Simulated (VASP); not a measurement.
# CmSe2 (Fm-3m) in VASP: a series of runs

CmSe2 is run at these levels: LDA+U; tasks: single point.

Everything below comes from runs of VASP 6.6.1. Logs are shortened: lines on timing, memory, paths and dates and some standing lists are left out, and cuts for length are marked.

## Step 1: The cell of the first run

The structure is cubic, space group Fm-3m (No. 225). The conventional cell has a = 7.497 Å, b = 7.497 Å, c = 7.497 Å, α = 90.00°, β = 90.00°, γ = 90.00°. Within 4.3 Å of Cm (site symmetry m-3m) lie 8 Se at 3.25 Å. Se (site symmetry -43m) has 4 Cm at 3.25 Å and 6 Se at 3.75 Å within 4.3 Å.

## Step 2: Single point, LDA+U, collinear spin

Input file INCAR:

```
SYSTEM = CmSe2
ALGO     = Normal         ! electronic algorithm
EDIFF    = 1E-7           ! SCF threshold, eV
ENCUT    = 520            ! plane-wave cutoff, eV
GGA      = CA             ! functional
ISIF     = 2              ! what is computed and relaxed
ISMEAR   = 0              ! smearing method
ISPIN    = 2              ! spin polarisation
LASPH    = .TRUE.         ! aspherical terms in the spheres
LCHARG   = .FALSE.        ! write CHGCAR
LDAU     = .TRUE.         ! DFT+U
LDAUJ    = 0 0          
LDAUL    = 3 -1           ! shell
LDAUPRINT= 1            
LDAUTYPE = 2            
LDAUU    = 6 0            ! U, eV
LMAXMIX  = 6              ! l up to which the mixer works
LORBIT   = 11             ! projections on sites
LREAL    = .FALSE.        ! projectors in reciprocal space
LWAVE    = .FALSE.        ! write WAVECAR
MAGMOM   = 6 0 0          ! initial moments
NBANDS   = 26             ! bands
NELM     = 150            ! most SCF steps
PREC     = Accurate       ! precision mode
SIGMA    = 0.05           ! smearing width, eV
```

Input file KPOINTS:

```
k-points
0
G
  4 4 4
  0 0 0
```

Input file POSCAR:

```
CmSe2
1.0
    0.0000000000      3.7485451877      3.7485451877
    3.7485451877      0.0000000000      3.7485451877
    3.7485451877      3.7485451877      0.0000000000
Cm Se
1 2
Direct
    0.0000000000      0.0000000000      0.0000000000
    0.2500000000      0.2500000000      0.2500000000
    0.7500000000      0.7500000000      0.7500000000
```

Potentials or basis: VASP PAW LDA potentials, release 64 (Cm, Se).

Run with:

```console
> cat potpaw_LDA.64/Cm/POTCAR potpaw_LDA.64/Se/POTCAR > POTCAR
> mpirun -np 1 vasp_std > vasp.out
```

OUTCAR:

```text
SYSTEM = CmSe2
   EDIFF = 1E-7
   ENCUT = 520
   GGA = CA
   ISIF = 2
   ISMEAR = 0
   ISPIN = 2
   LASPH = .TRUE.
   LORBIT = 11
   LREAL = .FALSE.
   NELM = 150
   PREC = Accurate

 ion  position               nearest neighbor table
   1  0.000  0.000  0.000-
   2  0.250  0.250  0.250-
   3  0.750  0.750  0.750-

  LATTYP: Found a face centered cubic cell.
 ALAT       =     7.4970903754

  Lattice vectors:

 A1 = (   0.0000000000,   3.7485451877,   3.7485451877)
 A2 = (   3.7485451877,   0.0000000000,   3.7485451877)
 A3 = (   3.7485451877,   3.7485451877,   0.0000000000)

Analysis of symmetry for initial positions (statically):
=====================================================================
 Subroutine PRICEL returns:
 Original cell was already a primitive cell.

 Routine SETGRP: Setting up the symmetry group for a
 face centered cubic supercell.

 Subroutine GETGRP returns: Found 48 space group operations
 (whereof 48 operations were pure point group operations)
 out of a pool of 48 trial point group operations.

The static configuration has the point symmetry O_h .

Analysis of symmetry for dynamics (positions and initial velocities):
=====================================================================
 Subroutine PRICEL returns:
 Original cell was already a primitive cell.

 Routine SETGRP: Setting up the symmetry group for a
 face centered cubic supercell.

 Subroutine GETGRP returns: Found 48 space group operations
 (whereof 48 operations were pure point group operations)
 out of a pool of 48 trial point group operations.

The dynamic configuration has the point symmetry O_h .

Analysis of structural, dynamic, and magnetic symmetry:
=====================================================================
 Subroutine PRICEL returns:
 Original cell was already a primitive cell.

 Routine SETGRP: Setting up the symmetry group for a
 face centered cubic supercell.

 Subroutine GETGRP returns: Found 48 space group operations
 (whereof 48 operations were pure point group operations)
 out of a pool of 48 trial point group operations.

The overall configuration has the point symmetry O_h .

 Subroutine INISYM returns: Found 48 space group operations
 (whereof 48 operations are pure point group operations),
 and found     1 'primitive' translations

----------------------------------------------------------------------------------------

                                     Primitive cell

  volume of cell :     105.3460

  direct lattice vectors                    reciprocal lattice vectors
     0.000000000  3.748545188  3.748545188    -0.133385080  0.133385080  0.133385080
     3.748545188  0.000000000  3.748545188     0.133385080 -0.133385080  0.133385080
     3.748545188  3.748545188  0.000000000     0.133385080  0.133385080 -0.133385080

  length of vectors
     5.301243444  5.301243444  5.301243444     0.231029736  0.231029736  0.231029736

  position of ions in fractional coordinates (direct lattice)
     0.000000000  0.000000000  0.000000000
     0.250000000  0.250000000  0.250000000
[... 115 lines left out ...]
  0.0000 -0.0000  0.0000  0.0000 -0.0000  0.9954 -0.0000
  0.0000 -0.0000  0.0000 -0.0000 -0.0000 -0.0000  0.9954

spin component  2

  0.0044  0.0000  0.0008 -0.0000 -0.0000  0.0000  0.0000
  0.0000  0.0200 -0.0000 -0.0000 -0.0000 -0.0000 -0.0000
  0.0008 -0.0000  0.0040 -0.0000 -0.0000 -0.0000  0.0000
 -0.0000 -0.0000 -0.0000  0.0051 -0.0000  0.0000 -0.0000
 -0.0000 -0.0000 -0.0000 -0.0000  0.0040  0.0000 -0.0008
  0.0000 -0.0000 -0.0000  0.0000  0.0000  0.0033 -0.0000
  0.0000 -0.0000  0.0000 -0.0000 -0.0008 -0.0000  0.0044

 occupancies and eigenvectors

  o =  0.0033  v =  0.0000  0.0000  0.0000  0.0000  0.0000  0.0000  0.0000 -0.6124  0.0000  0.7906  0.0000 -0.0011  0.0002 -0.0008      0.0000  0.0000  0.0000  0.0000  0.0000  0.0000  0.0000  0.0000  0.0000  0.0000  0.0000  0.0000  0.0000  0.0000
  o =  0.0033  v =  0.0000  0.0000  0.0000  0.0000  0.0000  0.0000  0.0000  0.0008  0.0000 -0.0011 -0.0000 -0.7906  0.0003 -0.6124      0.0000  0.0000  0.0000  0.0000  0.0000  0.0000  0.0000  0.0000  0.0000  0.0000  0.0000  0.0000  0.0000  0.0000
  o =  0.0033  v =  0.0000  0.0000  0.0000  0.0000  0.0000  0.0000  0.0000  0.0002  0.0000 -0.0002 -0.0000  0.0002  1.0000  0.0002      0.0000  0.0000  0.0000  0.0000  0.0000  0.0000  0.0000  0.0000  0.0000  0.0000  0.0000  0.0000  0.0000  0.0000
  o =  0.0051  v =  0.0000  0.0000  0.0000  0.0000  0.0000  0.0000  0.0000  0.7905  0.0000  0.6123  0.0012  0.0059 -0.0000 -0.0076      0.0000  0.0000  0.0000  0.0000  0.0000  0.0000  0.0000  0.0000  0.0000  0.0000  0.0000  0.0000  0.0000  0.0000
  o =  0.0051  v =  0.0000  0.0000  0.0000  0.0000  0.0000  0.0000  0.0000 -0.0076  0.0000 -0.0059  0.0001  0.6123 -0.0000 -0.7905      0.0000  0.0000  0.0000  0.0000  0.0000  0.0000  0.0000  0.0000  0.0000  0.0000  0.0000  0.0000  0.0000  0.0000
  o =  0.0051  v =  0.0000  0.0000  0.0000  0.0000  0.0000  0.0000  0.0000 -0.0009  0.0000 -0.0007  1.0000 -0.0000  0.0000  0.0001      0.0000  0.0000  0.0000  0.0000  0.0000  0.0000  0.0000  0.0000  0.0000  0.0000  0.0000  0.0000  0.0000  0.0000
  o =  0.0200  v =  0.0000  0.0000  0.0000  0.0000  0.0000  0.0000  0.0000  0.0000  1.0000 -0.0000 -0.0000 -0.0000 -0.0000  0.0000      0.0000  0.0000  0.0000  0.0000  0.0000  0.0000  0.0000  0.0000  0.0000  0.0000  0.0000  0.0000  0.0000  0.0000
  o =  0.9954  v = -0.0011 -0.0000  0.0014  0.0000 -0.1769 -0.9746 -0.1370  0.0000  0.0000  0.0000  0.0000  0.0000  0.0000  0.0000      0.0000  0.0000  0.0000  0.0000  0.0000  0.0000  0.0000  0.0000  0.0000  0.0000  0.0000  0.0000  0.0000  0.0000
  o =  0.9954  v = -0.6124 -0.0000  0.7906  0.0000 -0.0010  0.0021 -0.0008  0.0000  0.0000  0.0000  0.0000  0.0000  0.0000  0.0000      0.0000  0.0000  0.0000  0.0000  0.0000  0.0000  0.0000  0.0000  0.0000  0.0000  0.0000  0.0000  0.0000  0.0000
  o =  0.9954  v = -0.0011 -0.0000  0.0014  0.0000  0.7705 -0.2237  0.5968  0.0000  0.0000  0.0000  0.0000  0.0000  0.0000  0.0000      0.0000  0.0000  0.0000  0.0000  0.0000  0.0000  0.0000  0.0000  0.0000  0.0000  0.0000  0.0000  0.0000  0.0000
  o =  0.9954  v =  0.0001 -0.0000  0.0001  0.9843 -0.1080  0.0000  0.1394  0.0000  0.0000  0.0000  0.0000  0.0000  0.0000  0.0000      0.0000  0.0000  0.0000  0.0000  0.0000  0.0000  0.0000  0.0000  0.0000  0.0000  0.0000  0.0000  0.0000  0.0000
  o =  0.9954  v =  0.7906 -0.0000  0.6124  0.0004  0.0019  0.0000 -0.0025  0.0000  0.0000  0.0000  0.0000  0.0000  0.0000  0.0000      0.0000  0.0000  0.0000  0.0000  0.0000  0.0000  0.0000  0.0000  0.0000  0.0000  0.0000  0.0000  0.0000  0.0000
  o =  0.9954  v =  0.0025  0.0000  0.0019 -0.1763 -0.6028 -0.0000  0.7782  0.0000  0.0000  0.0000  0.0000  0.0000  0.0000  0.0000      0.0000  0.0000  0.0000  0.0000  0.0000  0.0000  0.0000  0.0000  0.0000  0.0000  0.0000  0.0000  0.0000  0.0000
  o =  0.9990  v = -0.0000 -1.0000 -0.0000 -0.0000 -0.0000  0.0000  0.0000  0.0000  0.0000  0.0000  0.0000  0.0000  0.0000  0.0000      0.0000  0.0000  0.0000  0.0000  0.0000  0.0000  0.0000  0.0000  0.0000  0.0000  0.0000  0.0000  0.0000  0.0000

 number of electron      30.0000003 magnetization       6.9166452

 Free energy of the ion-electron system (eV)
  ---------------------------------------------------
  ext. energy  EPLUGINS =         0.00000000
  ---------------------------------------------------
  free energy    TOTEN  =       -28.17774627 eV

  energy without entropy =      -28.17233994  energy(sigma->0) =      -28.17504310

 E-fermi :   2.5232     XC(G=0):  -8.9274

 val. band max:        2.4122292546   @ k =  -0.2500   0.5000   0.2500
 cond. band min:       2.5293754535   @ k =   0.2500   0.2500   0.0000
 fundamental gap:      0.1171461989
 Fermi energy:         2.5232402401

 spin component 1

 k-point     1 :       0.0000    0.0000    0.0000
  band No.  band energies     occupation
      1     -49.2795      1.00000
      2     -19.1609      1.00000
      3     -19.1609      1.00000
      4     -19.1609      1.00000
      5      -9.4345      1.00000
      6      -8.2698      1.00000
[... 221 lines left out ...]
     25       7.7387      0.00000
     26       9.8757      0.00000
 Fermi energy:         2.5232402401

 spin component 2

 k-point     1 :       0.0000    0.0000    0.0000
  band No.  band energies     occupation
      1     -45.8786      1.00000
      2     -16.6886      1.00000
      3     -16.6886      1.00000
      4     -16.6886      1.00000
      5      -9.4702      1.00000
      6      -8.2951      1.00000
[... 221 lines left out ...]
     25       8.4875      0.00000
     26      10.4000      0.00000

------------------------ aborting loop because EDIFF is reached ----------------------------------------

  FORCE on cell =-STRESS in cart. coord.  units (eV):
  Direction    XX          YY          ZZ          XY          YZ          ZX
  --------------------------------------------------------------------------------------
  -------------------------------------------------------------------------------------
  Total       -7.1180808     -7.1180808     -7.1180808     -0.0000000      0.0000000      0.0000000
  in kB     -108.2568152   -108.2568152   -108.2568152     -0.0000000      0.0000000      0.0000000
  external PRESSURE =    -108.2568152 kB  Pullay stress =       0.0000000 kB

 VOLUME and BASIS-vectors are now :
 -----------------------------------------------------------------------------
  energy-cutoff  :      520.00
  volume of cell :      105.35
      direct lattice vectors                 reciprocal lattice vectors
     0.000000000  3.748545188  3.748545188    -0.133385080  0.133385080  0.133385080
     3.748545188  0.000000000  3.748545188     0.133385080 -0.133385080  0.133385080
     3.748545188  3.748545188  0.000000000     0.133385080  0.133385080 -0.133385080

 POSITION                                       TOTAL-FORCE (eV/Angst)
 -----------------------------------------------------------------------------------
      0.00000      0.00000      0.00000        -0.000000     -0.000000      0.000000
      1.87427      1.87427      1.87427        -0.000000     -0.000000     -0.000000
      5.62282      5.62282      5.62282         0.000000      0.000000      0.000000
 -----------------------------------------------------------------------------------
    total drift:                               -0.000000      0.000000      0.000000

  FREE ENERGIE OF THE ION-ELECTRON SYSTEM (eV)
  ---------------------------------------------------
  free  energy   TOTEN  =       -28.1777462681 eV

  energy  without entropy=      -28.1723399385  energy(sigma->0) =      -28.17504310

 total charge

# of ion       s       p       d       f       tot
--------------------------------------------------
    1        2.145   6.147   0.496   7.001  15.789
    2        1.472   2.264   0.009   0.000   3.745
    3        1.472   2.264   0.009   0.000   3.745
--------------------------------------------------
tot          5.088  10.674   0.515   7.001  23.279

 magnetization (x)

# of ion       s       p       d       f       tot
--------------------------------------------------
    1        0.019  -0.160   0.083   6.912   6.855
    2       -0.001  -0.068   0.001   0.000  -0.069
    3       -0.001  -0.068   0.001   0.000  -0.069
--------------------------------------------------
tot          0.017  -0.296   0.085   6.912   6.717
```

It took 50 s on 1 thread of Intel Xeon 6975P-C (Granite Rapids), shared host; peak memory 0.26 GiB.

Results:

```
Free energy                                           : -28.1777 eV
Pressure                                              : -10.8 GPa
Net moment                                            : 6.92 μB per cell
Site moments                                          : Cm +6.86; Se -0.07 μB
Valence electrons inside the program's atomic spheres : Cm 15.79; Se 3.75
```

Eigenvalues of the final occupation matrices:
```tsv
site	spin	trace	eigenvalues
site 1 f	1	6.97	1.00 1.00 1.00 1.00 1.00 1.00 1.00
site 1 f	2	0.05	0.00 0.00 0.00 0.01 0.01 0.01 0.02
```

Caveat: the k points lie up to 0.36 Å⁻¹ apart; the magnetic or orbital state may not be the lowest; spin-orbit coupling is left out, which moves the levels of the heavy elements.

## Step 3: Single point, LDA+U, collinear spin

This run uses another cell than the first one, of 26.31 Å³/atom.

Input file INCAR:

```
PREC = Accurate ; ENCUT = 520
EDIFF = 1E-6 ; ISMEAR = 0
SIGMA = 0.05 ; LREAL = F
LASPH = T ; NELM = 150
ALGO = Normal ; ISIF = 2
LWAVE = F ; LCHARG = T
ISPIN = 2 ; MAGMOM = 6 0 0
LORBIT = 11 ; LMAXMIX = 6
LDAU = T ; LDAUTYPE = 2
LDAUL = 3 -1 ; LDAUU = 6 0
LDAUJ = 0 0 ; LDAUPRINT = 1
LELF = T ; LVHAR = T
NBANDS = 26
```

Input file KPOINTS:

```
regular mesh
0
Gamma
  5 5 5
```

Input file POSCAR:

```
CmSe2
1.0
    0.0000000000      3.4046647951      3.4046647951
    3.4046647951      0.0000000000      3.4046647951
    3.4046647951      3.4046647951      0.0000000000
Cm Se
1 2
Direct
    0.0000000000      0.0000000000      0.0000000000
    0.2500000000      0.2500000000      0.2500000000
    0.7500000000      0.7500000000      0.7500000000
```

Potentials or basis: VASP PAW LDA potentials, release 64 (Cm, Se).

Run with:

```console
> cat potpaw_LDA.64/Cm/POTCAR potpaw_LDA.64/Se/POTCAR > POTCAR
> mpirun -np 1 vasp_std > vasp.out
```

It took 30 s on 1 thread of Intel Xeon 6975P-C (Granite Rapids), shared host; peak memory 0.21 GiB.

It converged, with:

- Free energy: -29.3386 eV
- Pressure: -0.2 GPa
- Net moment: 6.90 μB per cell
- Site moments: Cm +6.83; Se -0.07 μB
- Valence electrons inside the program's atomic spheres: Cm 16.14; Se 3.86

Levels at points of the mesh, in eV from the Fermi level:
Spin up:
```tsv
k point	band 14	band 15	band 16	band 17	band 18	band 19	band 20	band 21	band 22	band 23
(0.00, 0.00, 0.00)	-3.76	-3.76	-3.76	0.36	0.36	0.36	2.06	2.06	3.77	6.48
```
Spin down:
| k point | band 8 | band 9 | band 10 | band 11 | band 12 | band 13 | band 14 | band 15 | band 16 | band 17 |
| --- | --- | --- | --- | --- | --- | --- | --- | --- | --- | --- |
| (0.00, 0.00, 0.00) | -3.60 | -3.60 | -0.01 | -0.01 | -0.01 | 2.76 | 2.76 | 4.05 | 4.26 | 4.26 |

Eigenvalues of the final occupation matrices:
```csv
site,spin,trace,eigenvalues
site 1 f,1,6.96,0.99 0.99 0.99 0.99 1.00 1.00 1.00
site 1 f,2,0.08,0.01 0.01 0.01 0.01 0.01 0.01 0.03
```

Caveat: the magnetic or orbital state may not be the lowest; spin-orbit coupling is left out, which moves the levels of the heavy elements.
